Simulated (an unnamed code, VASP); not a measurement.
## Al2SbP: VASP beside the unnamed code

```xyz
4
Lattice="4.0552 0.0000 0.0000 0.0000 4.0552 0.0000 0.0000 0.0000 5.7493" Properties=species:S:1:pos:R:3 pbc="T T T"
P     0.0000    0.0000    0.0000
Al    0.0000    2.0276    4.4730
Al    2.0276    0.0000    1.2763
Sb    2.0276    2.0276    2.8746
```

Alike in both runs: task single point; functional PBE; k mesh 6 × 6 × 4; no spin polarisation.

```csv
,VASP,unnamed code
version,VASP 6.6.1,unnamed code
potentials or method,"VASP PAW PBE potentials, release 64 (P, Al, Sb)","plane waves, PAW"
plane-wave cutoff (eV),520,420
occupations,"gaussian, width 0.01 eV",fixed
valence electrons in the cell,16,26
```

|  | VASP | unnamed code | unnamed code less VASP |
| --- | --- | --- | --- |
| gap on the k mesh at the Fermi level (eV) | 0.59 | 0.60 | +0.007 |
| pressure (GPa) | 4.7 | 4.5 | -0.16 |
| rms of the force components (eV/Å) | 0.059 | 0.040 | -0.0191 |

VASP's potentials hold 16 valence electrons a cell and the unnamed code's 26, so a difference there can come from the potentials and not from the codes.

Spin-orbit coupling is off throughout.

How long it took:

|  | VASP | unnamed code |
| --- | --- | --- |
| wall time | not given | 2.5 s |
| run on | 1 core | 2 threads |
| processor | Intel Xeon Platinum 8259CL (Skylake/Cascade Lake) | Arm Neoverse V2 |
| launch command | `mpirun -np 1 vasp_std > vasp.out` | `dft run input.yaml --threads 2 --pin off --max-ram 2764MiB --backend cpu --events-out ev --progress --plain --runs-dir out` |

Each time is that of a single run on a host shared with other jobs, which can slow it. A time includes anything else that the run computed. The unnamed code was a development build.
